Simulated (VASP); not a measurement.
The system is Cd3Sn.

```
CELL_PARAMETERS angstrom
6.30288 0.00000 0.00000
0.00000 4.95964 0.00000
0.00000 0.00000 5.44183
ATOMIC_POSITIONS crystal
Cd 0.00000 0.50000 0.66700
Cd 0.50000 0.00000 0.33300
Cd 0.25000 0.00000 0.83300
Cd 0.75000 0.00000 0.83300
Cd 0.75000 0.50000 0.16700
Cd 0.25000 0.50000 0.16700
Sn 0.00000 0.00000 0.33300
Sn 0.50000 0.50000 0.66700
```

Base run:

| Property | Result |
| --- | --- |
| Program | VASP 6.6.1 |
| Functional | r2SCAN |
| Potentials or basis | VASP PAW PBE potentials, release 64 (Cd, Sn_d) |
| Cutoff | 520 eV |
| k mesh | 3 × 4 × 4 |
| Occupations | gaussian, width 0.1383 eV |
| Spin | no spin polarisation |

Its results: band gap on the k mesh zero (bands 50 and 51 overlap by 1.47 eV); pressure 7.8 GPa; largest force 0.145 eV/Å.

The run is repeated on the same cell with these changes: functional from r2SCAN to LDA; potentials or basis from VASP PAW PBE potentials, release 64 (Cd, Sn_d) to VASP PAW LDA potentials, release 64 (Cd, Sn_d). What comes out?

Band gap on the k mesh zero (bands 50 and 51 overlap by 1.47 eV); pressure 2.7 GPa; largest force 0.154 eV/Å.

Caveats: spin-orbit coupling is left out, which moves the levels of the heavy elements; the cell stands under pressure (at least some runs); the PAW data sets were made with another functional, which shifts forces and pressure a little (at least some runs).

Wall times with 8 atoms in the input: LDA single point, 89 s; r2SCAN single point, 4.5 min. They ran on one MPI rank of Intel Xeon 6975P-C (Granite Rapids). Launch command: `mpirun -np 1 vasp_std > vasp.out`. Each time covers all that its run computed. The hosts were shared, so the times are rough.
